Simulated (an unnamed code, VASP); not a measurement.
Two plane-wave programs on In2Te2S

```
In Te S
1.0
     4.89112    0.00000    0.00000
     0.00000    4.89112    0.00000
     0.00000    0.00000    6.82480
In Te S
2 2 1
Cartesian
  2.4456 0.0000 0.0000
  0.0000 2.4456 0.0000
  0.0000 0.0000 0.0000
  2.4456 2.4456 3.4124
  0.0000 0.0000 3.4124
```

Alike in both runs: task relaxation of cell and atoms; functional PBE; k mesh 4 × 4 × 4; occupations gaussian, width 0.1 eV; no spin polarisation.

```csv
,VASP,unnamed code
version,VASP 6.6.1,unnamed code
potentials or method,"VASP PAW PBE potentials, release 64 (In_d, Te, S)","scalar-relativistic, plane waves, PAW"
plane-wave cutoff (eV),600,420
valence electrons in the cell,44,64
```

|  | VASP | unnamed code | unnamed code less VASP |
| --- | --- | --- | --- |
| gap on the k mesh at the Fermi level, each at its own relaxed structure (eV) | none | none | - |
| relaxed volume (Å³/atom) | 34.50 | 34.56 | +0.060 |
| relaxed length of the cell vector where the two differ most in proportion (Å) | 5.911 | 5.921 | +0.0094 |

A gap of «none» marks a metal or a gap that the smearing closes. VASP's potentials hold 44 valence electrons a cell and the unnamed code's 64, so a difference there can come from the potentials and not from the codes.

Neither program's run includes spin-orbit coupling.

Cost of the runs:

|  | VASP | unnamed code |
| --- | --- | --- |
| wall time | not given | 298 s |
| run on | 1 core | 1 thread |
| processor | AMD EPYC 9R14 (Zen 4) | Intel Xeon at 2.5 GHz (Skylake/Cascade Lake) |
| launch command | `mpirun -np 1 vasp_std > vasp.out` | `dft run input.yaml --threads 1 --pin off --max-ram 2560MiB --backend cpu --events-out ev --progress --plain --runs-dir out` |

Each time is that of a single run on a shared host, so it is rough. The unnamed code's time covers its whole relaxation, of 14 steps. The unnamed code was a development build. These times show the scale of the cost.
